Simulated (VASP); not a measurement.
A run of VASP 6.6.1 is set up as follows.

Contents of POSCAR:

```
BaB2Ir
1.0
   -0.0678070000      4.0219100000     -0.0119030000
    4.0039020000     -0.0678070000      0.0808060000
    1.8509240000      1.9943040000     -5.6607050000
Ir B Ba
1 2 1
Direct
    0.7572770000      0.2176400000      0.5096480000
    0.3980040000      0.3958120000      0.2335610000
    0.6847000000      0.6529690000      0.7324630000
    0.9687640000      0.9979260000      0.9895250000
```

File INCAR.step1:

```
SYSTEM = BaB2Ir
PREC     = Accurate       ! precision mode
ENCUT    = 460            ! plane-wave cutoff, eV
ISMEAR   = 0              ! smearing method
SIGMA    = 0.2228         ! smearing width, eV
LREAL    = .FALSE.        ! projectors in reciprocal space
LASPH    = .TRUE.         ! aspherical terms in the spheres
NELM     = 120            ! most SCF steps
NBANDS   = 20             ! bands
GGA      = PE             ! functional
ALGO     = Normal         ! electronic algorithm
EDIFF    = 1E-5           ! SCF threshold, eV
LWAVE    = .TRUE.         ! write WAVECAR
LCHARG   = .FALSE.        ! write CHGCAR
GGA_COMPAT= .FALSE.
```

The input INCAR.step2:

```
SYSTEM = BaB2Ir
PREC     = Accurate       ! precision mode
ENCUT    = 460            ! plane-wave cutoff, eV
EDIFF    = 1E-6           ! SCF threshold, eV
ISMEAR   = 0              ! smearing method
SIGMA    = 0.2228         ! smearing width, eV
LREAL    = .FALSE.        ! projectors in reciprocal space
LASPH    = .TRUE.         ! aspherical terms in the spheres
NELM     = 120            ! most SCF steps
ALGO     = Normal         ! electronic algorithm
ISIF     = 2              ! what is computed and relaxed
LWAVE    = .FALSE.        ! write WAVECAR
LCHARG   = .FALSE.        ! write CHGCAR
METAGGA  = R2SCAN         ! meta-GGA
LMIXTAU  = .TRUE.       
NBANDS   = 20             ! bands
ISTART   = 1            
GGA_COMPAT= .FALSE.
```

File KPOINTS:

```
Automatic mesh
0
Gamma
  5 5 3
  0.5 0.5 0.5
```

Potentials or basis: VASP PAW PBE potentials, release 64 (Ir, B, Ba_sv).

The run is started by

```bash
$ cat potpaw_PBE.64/Ir/POTCAR potpaw_PBE.64/B/POTCAR potpaw_PBE.64/Ba_sv/POTCAR > POTCAR
$ cp INCAR.step1 INCAR
$ mpirun -np 1 vasp_std > vasp.out
$ cp INCAR.step2 INCAR
$ mpirun -np 1 vasp_std > vasp.out
```

(1) Estimate the band gap on the k mesh.

(2) Estimate the largest force.

(3) Estimate the pressure.

## Answers

(1) zero (an odd number of electrons rules out a gap without spin polarisation).

(2) 3.287 eV/Å.

(3) -13.7 GPa.

Caveat: the k points lie up to 0.37 Å⁻¹ apart, too coarse for converged energies and pressures of a metal; the PAW data sets were made with another functional, which shifts forces and pressure a little; spin-orbit coupling is left out, which moves the levels of the heavy elements; an odd number of electrons without spin polarisation forces a metal; a magnetic or distorted state may lie lower.

Timing: the r2SCAN single point behind this (4 atoms in its input) took 1.7 min of wall time on one MPI rank of Intel Xeon 6975P-C (Granite Rapids). The host was shared with other jobs.
